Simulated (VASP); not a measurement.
# Si7Mo (Pm-3m) in VASP: single point with PBE

Aim: the single point of Si7Mo with PBE.

Everything below comes from runs of VASP 6.6.1. Logs are shortened: lines on timing, memory, paths and dates and some standing lists are left out, and cuts for length are marked.

## Step 1: The cell of the first run

It takes space group Pm-3m (No. 221, cubic). The conventional cell has a = 6.718 Å, b = 6.718 Å, c = 6.718 Å, α = 90.00°, β = 90.00°, γ = 90.00°. Within 2.9 Å of Si (site symmetry 4mm) lie 2 Si at 2.19 to 2.26 Å. Si (site symmetry m-3m) has 6 Si at 2.26 Å within 3.0 Å.

The cell was generated, and may not be a known phase.

## Step 2: Single point, PBE

Contents of INCAR:

```
ALGO = Normal
EDIFF = 1E-6
ENCUT = 500
GGA = PE
GGA_COMPAT = F
ISIF = 2
ISMEAR = 0
LASPH = T
LCHARG = F
LREAL = F
LWAVE = F
NBANDS = 31
NELM = 120
PREC = Accurate
SIGMA = 0.2
```

Contents of KPOINTS:

```
k-points
0
Gamma
  3 3 3
```

Contents of POSCAR:

```
Si7Mo
1.0
    6.7176160399      0.0000000000      0.0000000000
    0.0000000000      6.7176160399      0.0000000000
    0.0000000000      0.0000000000      6.7176160399
Si Mo
7 1
Direct
    0.6631259961      0.0000000000      0.0000000000
    0.3368740039      0.0000000000      0.0000000000
    0.0000000000      0.6631259961      0.0000000000
    0.0000000000      0.3368740039      0.0000000000
    0.0000000000      0.0000000000      0.6631259961
    0.0000000000      0.0000000000      0.3368740039
    0.0000000000      0.0000000000      0.0000000000
    0.5000000000      0.5000000000      0.5000000000
```

Potentials or basis: VASP PAW PBE potentials, release 64 (Si, Mo_sv).

The run is started by

```console
$ cat potpaw_PBE.64/Si/POTCAR potpaw_PBE.64/Mo_sv/POTCAR > POTCAR
$ mpirun -np 1 vasp_std > vasp.out
```

OUTCAR:

```text
EDIFF = 1E-6
   ENCUT = 500
   GGA = PE
   ISIF = 2
   ISMEAR = 0
   LASPH = T
   LREAL = F
   NELM = 120
   PREC = Accurate

 ion  position               nearest neighbor table
   1  0.663  0.000  0.000-   2 2.19   7 2.26
   2  0.337  0.000  0.000-   1 2.19   7 2.26
   3  0.000  0.663  0.000-   4 2.19   7 2.26
   4  0.000  0.337  0.000-   3 2.19   7 2.26
   5  0.000  0.000  0.663-   6 2.19   7 2.26
   6  0.000  0.000  0.337-   5 2.19   7 2.26
   7  0.000  0.000  0.000-   1 2.26   2 2.26   3 2.26   4 2.26   5 2.26   6 2.26
   8  0.500  0.500  0.500-

  LATTYP: Found a simple cubic cell.
 ALAT       =     6.7176160399

  Lattice vectors:

 A1 = (   6.7176160399,   0.0000000000,   0.0000000000)
 A2 = (   0.0000000000,   6.7176160399,   0.0000000000)
 A3 = (   0.0000000000,   0.0000000000,   6.7176160399)

Analysis of symmetry for initial positions (statically):
=====================================================================
 Subroutine PRICEL returns:
 Original cell was already a primitive cell.

 Routine SETGRP: Setting up the symmetry group for a
 simple cubic supercell.

 Subroutine GETGRP returns: Found 48 space group operations
 (whereof 48 operations were pure point group operations)
 out of a pool of 48 trial point group operations.

The static configuration has the point symmetry O_h .

Analysis of symmetry for dynamics (positions and initial velocities):
=====================================================================
 Subroutine PRICEL returns:
 Original cell was already a primitive cell.

 Routine SETGRP: Setting up the symmetry group for a
 simple cubic supercell.

 Subroutine GETGRP returns: Found 48 space group operations
 (whereof 48 operations were pure point group operations)
 out of a pool of 48 trial point group operations.

The dynamic configuration has the point symmetry O_h .

 Subroutine INISYM returns: Found 48 space group operations
 (whereof 48 operations are pure point group operations),
 and found     1 'primitive' translations

----------------------------------------------------------------------------------------

                                     Primitive cell

  volume of cell :     303.1416

  direct lattice vectors                    reciprocal lattice vectors
     6.717616040  0.000000000  0.000000000     0.148862334  0.000000000  0.000000000
[... 82 lines left out ...]
   NFREE  =      0    steps in history (QN), initial steepest desc. (CG)
   ISIF   =      2    stress and relaxation
   ISYM   =      2    0-nonsym 1-usesym 2-fastsym
   POTIM  = 0.5000    time-step for ionic-motion
   TEBEG  =    0.0;   TEEND  =   0.0 temperature during run
   PSTRESS=    0.0 pullay stress
   NELECT =      42.0000    total number of electrons
   NUPDOWN=      -1.0000    fix difference up-down
   EMIN   =  10.00;   EMAX   =-10.00  energy-range for DOS
   EFERMI =   0.00;   METHOD = LEGACY
   ISMEAR =     0;   SIGMA  =   0.20  broadening in eV -4-tet -1-fermi 0-gaus
   EFERMI_NEDOS =   21; number of points for ismear=-14 and -15
   IALGO  =     38    algorithm
   IMIX   =      4    mixing-type and parameters
     AMIX     =   0.40;   BMIX     =  1.00
     AMIX_MAG =   1.60;   BMIX_MAG =  1.00
  volume/ion in A,a.u.               =      37.89       255.71
  Fermi-wavevector in a.u.,A,eV,Ry     =   0.847116  1.600817  9.763610  0.717605
  Thomas-Fermi vector in A             =   1.962571
   LORBIT       =      0    0 simple, 1 ext, 2 COOP (PROOUT), +10 PAW based schemes
   GGA     = PE    functional components
   LHFCALC =     F    Hartree Fock is set to
   AEXX    =    0.0000 exact exchange contribution
   IVDW    =     0    specifies the selected vdW correction
   LEPSILON=     F    determine dielectric tensor
   LRPA    =     F    only Hartree local field effects (RPA)
 non-spin polarized calculation
 Gauss-broadening in eV      SIGMA  =   0.20
  energy-cutoff  :      500.00
  volume of cell :      303.14
 maximum number of plane-waves:      7809
 NGX is ok and might be reduce to    50

 number of electron      42.0000005 magnetization

 Free energy of the ion-electron system (eV)
  ---------------------------------------------------
  ext. energy  EPLUGINS =         0.00000000
  ---------------------------------------------------
  free energy    TOTEN  =       -29.17080627 eV

  energy without entropy =      -28.62066353  energy(sigma->0) =      -28.89573490

 E-fermi :   1.3891     XC(G=0):  -7.0685

 val. band max:        1.3832669101   @ k =   0.3333   0.3333   0.0000
 cond. band min:       1.4153284727   @ k =   0.0000   0.0000   0.0000
 fundamental gap:      0.0320615625
 Fermi energy:         1.3891459192

 k-point     1 :       0.0000    0.0000    0.0000
  band No.  band energies     occupation
      1     -59.3873      2.00000
      2     -33.5153      2.00000
      3     -33.5153      2.00000
      4     -33.5153      2.00000
      5     -10.5370      2.00000
      6      -6.9575      2.00000
[... 125 lines left out ...]
     30       4.5833      0.00000
     31       4.5836      0.00000

------------------------ aborting loop because EDIFF is reached ----------------------------------------

  FORCE on cell =-STRESS in cart. coord.  units (eV):
  Direction    XX          YY          ZZ          XY          YZ          ZX
  --------------------------------------------------------------------------------------
  -------------------------------------------------------------------------------------
  Total        0.9292416      0.9292416      0.9292416     -0.0000000      0.0000000     -0.0000000
  in kB        4.9112687      4.9112687      4.9112687     -0.0000000      0.0000000     -0.0000000
  external PRESSURE =       4.9112687 kB  Pullay stress =       0.0000000 kB

 VOLUME and BASIS-vectors are now :
 -----------------------------------------------------------------------------
  energy-cutoff  :      500.00
  volume of cell :      303.14
      direct lattice vectors                 reciprocal lattice vectors
     6.717616040  0.000000000  0.000000000     0.148862334  0.000000000  0.000000000
     0.000000000  6.717616040  0.000000000     0.000000000  0.148862334  0.000000000
     0.000000000  0.000000000  6.717616040     0.000000000  0.000000000  0.148862334

 POSITION                                       TOTAL-FORCE (eV/Angst)
 -----------------------------------------------------------------------------------
      4.45463      0.00000      0.00000        -0.017749     -0.000000      0.000000
      2.26299      0.00000      0.00000         0.017749     -0.000000      0.000000
      0.00000      4.45463      0.00000        -0.000000     -0.017749     -0.000000
      0.00000      2.26299      0.00000        -0.000000      0.017749      0.000000
      0.00000      0.00000      4.45463        -0.000000     -0.000000     -0.017749
      0.00000      0.00000      2.26299        -0.000000     -0.000000      0.017749
      0.00000      0.00000      0.00000        -0.000000     -0.000000      0.000000
      3.35881      3.35881      3.35881        -0.000000     -0.000000      0.000000
 -----------------------------------------------------------------------------------
    total drift:                                0.000000      0.000000     -0.000000

  FREE ENERGIE OF THE ION-ELECTRON SYSTEM (eV)
  ---------------------------------------------------
  free  energy   TOTEN  =       -29.1708062681 eV

  energy  without entropy=      -28.6206635292  energy(sigma->0) =      -28.89573490
```

OSZICAR:

```text
N       E                     dE             d eps       ncg     rms          rms(c)
DAV:   1     0.141988193390E+03    0.14199E+03   -0.17869E+04   312   0.103E+03
DAV:   2    -0.272462814709E+02   -0.16923E+03   -0.16385E+03   315   0.189E+02
DAV:   3    -0.373766266890E+02   -0.10130E+02   -0.97246E+01   320   0.375E+01
DAV:   4    -0.377576609747E+02   -0.38103E+00   -0.36792E+00   376   0.742E+00
DAV:   5    -0.377685749618E+02   -0.10914E-01   -0.10809E-01   316   0.110E+00    0.190E+01
DAV:   6    -0.870891459139E+02   -0.49321E+02   -0.92027E+01   326   0.213E+01    0.656E+01
DAV:   7    -0.414772081372E+02    0.45612E+02   -0.37252E+01   297   0.235E+01    0.234E+01
DAV:   8    -0.293749423223E+02    0.12102E+02   -0.20247E+01   306   0.126E+01    0.727E+00
DAV:   9    -0.300605214367E+02   -0.68558E+00   -0.13290E+01   269   0.408E+00    0.971E+00
DAV:  10    -0.291748616514E+02    0.88566E+00   -0.39682E+00   285   0.231E+00    0.146E+00
DAV:  11    -0.291872275429E+02   -0.12366E-01   -0.46936E-02   316   0.687E-01    0.143E+00
DAV:  12    -0.291714589877E+02    0.15769E-01   -0.51782E-02   323   0.394E-01    0.414E-01
DAV:  13    -0.291713091428E+02    0.14984E-03   -0.33503E-03   291   0.148E-01    0.284E-01
DAV:  14    -0.291708668075E+02    0.44234E-03   -0.87708E-04   321   0.730E-02    0.107E-01
DAV:  15    -0.291708734566E+02   -0.66492E-05   -0.87044E-04   355   0.543E-02    0.886E-02
DAV:  16    -0.291708100433E+02    0.63413E-04   -0.11179E-04   276   0.213E-02    0.254E-02
DAV:  17    -0.291708056184E+02    0.44249E-05   -0.92778E-06   289   0.711E-03    0.919E-03
DAV:  18    -0.291708062681E+02   -0.64970E-06   -0.79046E-07   189   0.314E-03
   1 F= -.29170806E+02 E0= -.28895735E+02  d E =-.550143E+00
```

Wall time 1.7 min (1 thread of Intel Xeon 8481C, shared host); peak memory 0.34 GiB.

What came out:

- Free energy: -29.1708 eV
- Pressure: 0.5 GPa
- Largest force: 0.018 eV/Å
- Band gap on the k mesh: zero (bands 21 and 22 overlap by 0.12 eV)

Forces on the atoms (eV/Å):
```
Si  -0.018  0.000  0.000
Si   0.018  0.000  0.000
Si   0.000 -0.018  0.000
Si   0.000  0.018  0.000
Si   0.000  0.000 -0.018
Si   0.000  0.000  0.018
Si   0.000  0.000  0.000
Mo   0.000  0.000  0.000
```

The gap in the log of VASP goes by the Fermi energy; the results here count the filled bands.